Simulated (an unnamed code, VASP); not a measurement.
## SiO2 in VASP and in the unnamed code

```xyz
12
Lattice="4.9069 0.0000 0.0000 0.0000 4.9069 0.0000 0.0000 0.0000 6.8169" Properties=species:S:1:pos:R:3 pbc="T T T"
Si    0.9352    0.9352    0.0000
Si    1.5182    3.3886    5.1127
Si    3.3886    1.5182    1.7042
Si    3.9717    3.9717    3.4084
O     3.0578    3.6083    4.6879
O     1.8491    1.2985    1.2795
O     3.6083    3.0578    2.1290
O     1.1549    4.3025    6.3921
O     1.2985    1.8491    5.5374
O     0.6044    3.7520    3.8332
O     4.3025    1.1549    0.4248
O     3.7520    0.6044    2.9837
```

Change from the starting cell: equal strain along all axes, cell held, atoms relaxed: -1.5 %.

Alike in both runs: functional r2SCAN; k mesh 6 × 6 × 4; occupations gaussian, width 0.02 eV; no spin polarisation.

The unnamed code relaxed the structure, and its values are those at the end. VASP's run is a single point on that final structure, the one shown.

```csv
,VASP,unnamed code
version,VASP 6.6.1,unnamed code
potentials or method,"VASP PAW PBE potentials, release 64 (Si, O)","scalar-relativistic, plane waves, PAW"
plane-wave cutoff (eV),520,500
valence electrons in the cell,64,64
```

VASP gave:

* gap on the k mesh at the Fermi level (eV): 6.45
* least direct gap on the mesh (eV): 6.45
* pressure (GPa): 1.0
* rms of the force components (eV/Å): 0.010

Question: Which values does the unnamed code return?

Answer: gap on the k mesh at the Fermi level (eV): 6.44; least direct gap on the mesh (eV): 6.44; pressure (GPa): 0.8; rms of the force components (eV/Å): 0.000.

VASP's potentials were made for PBE, not for r2SCAN. The unnamed code's warnings: stress scf threshold loose.

Run times:

- unnamed code: 130 s of wall time on 2 threads of an Arm Neoverse V2, started by `dft run input.yaml --threads 2 --pin off --max-ram 5120MiB --backend cpu --events-out ev --progress --plain --runs-dir out`.

Each run was timed once on a host shared with other jobs, which can slow it. The unnamed code's time covers its whole relaxation, of 7 steps. The unnamed code was a development build. These times show the scale of the cost.
